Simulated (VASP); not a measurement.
Here is a VASP 6.6.1 calculation.

Contents of POSCAR:

```
Al19Ag
1.0
    5.6372161073      0.0000000286      0.0000000000
   -2.8186080784      4.8819723413      0.0000000000
    0.0000000000      0.0000000000     21.2055429629
Al Ag
19 1
Direct
    0.0000000000      0.0000000000      0.2816586516
    0.0003558565      0.5001779283      0.2808924003
    0.4998220717      0.9996441435      0.2808924003
    0.4998220717      0.5001779283      0.2808924003
    0.3341719514      0.1670859757      0.3913826931
    0.3333333333      0.6666666667      0.3904624570
    0.8329140243      0.1670859757      0.3913826931
    0.8329140243      0.6658280486      0.3913826931
    0.6666666667      0.3333333333      0.4997814679
    0.6679037188      0.8339518594      0.4999122584
    0.1660481406      0.3320962812      0.4999122584
    0.1660481406      0.8339518594      0.4999122584
   -0.0026297645      0.4986851178      0.6089510231
    0.0000000000      0.0000000000      0.6084078650
    0.5013148822      0.4986851178      0.6089510231
    0.5013148822      0.0026297645      0.6089510231
    0.3313085420      0.1656542710      0.7187205734
    0.8343457290      0.6686914580      0.7187205734
    0.8343457290      0.1656542710      0.7187205734
    0.3333333333      0.6666666667      0.7200940098
```

The input INCAR.step1:

```
SYSTEM = Al19Ag
  PREC = Accurate
  ENCUT = 440
  ISMEAR = 1
  SIGMA = 0.1
  LREAL = .FALSE.
  LASPH = .TRUE.
  NELM = 120
  LDIPOL = .TRUE.
  IDIPOL = 3
  DIPOL = 0.5 0.5 0.500
  NBANDS = 50
  GGA = PE
  ALGO = Normal
  EDIFF = 1E-5
  LWAVE = .TRUE.
  LCHARG = .FALSE.
  GGA_COMPAT = .FALSE.
  NELMDL = -8
```

File INCAR.step2:

```
SYSTEM = Al19Ag
  PREC = Accurate
  ENCUT = 440
  EDIFF = 1E-6
  ISMEAR = 1
  SIGMA = 0.1
  LREAL = .FALSE.
  LASPH = .TRUE.
  NELM = 120
  ALGO = Normal
  ISIF = 2
  LWAVE = .FALSE.
  LCHARG = .TRUE.
  LDIPOL = .TRUE.
  IDIPOL = 3
  DIPOL = 0.5 0.5 0.500
  METAGGA = R2SCAN
  LMIXTAU = .TRUE.
  LUSE_VDW = .TRUE.
  IVDW_NL = 2
  BPARAM = 11.95
  CPARAM = 0.0093
  LELF = .TRUE.
  LVHAR = .TRUE.
  LVACPOTAV = .TRUE.
  NBANDS = 50
  ISTART = 1
  GGA_COMPAT = .FALSE.
```

Contents of KPOINTS:

```
regular mesh
0
G
  6 6 1
  0 0 0
```

Potentials or basis: VASP PAW PBE potentials, release 64 (Al, Ag).

The run is started by

```bash
$ cat potpaw_PBE.64/Al/POTCAR potpaw_PBE.64/Ag/POTCAR > POTCAR
$ cp INCAR.step1 INCAR
$ mpirun -np 1 vasp_std > vasp.out
$ cp INCAR.step2 INCAR
$ mpirun -np 1 vasp_std > vasp.out
```

(1) Estimate the largest force.

(2) Predict the band gap on the k mesh.

## Answers

(1) 0.042 eV/Å.

(2) zero (bands 34 and 35 overlap by 1.73 eV).

Caveat: the PAW data sets were made with another functional, which shifts forces and pressure a little.

The VASP run behind this (20 atoms in its input) took 50 min of wall time on one MPI rank of AMD EPYC 9755. The host was shared, so the time is rough.
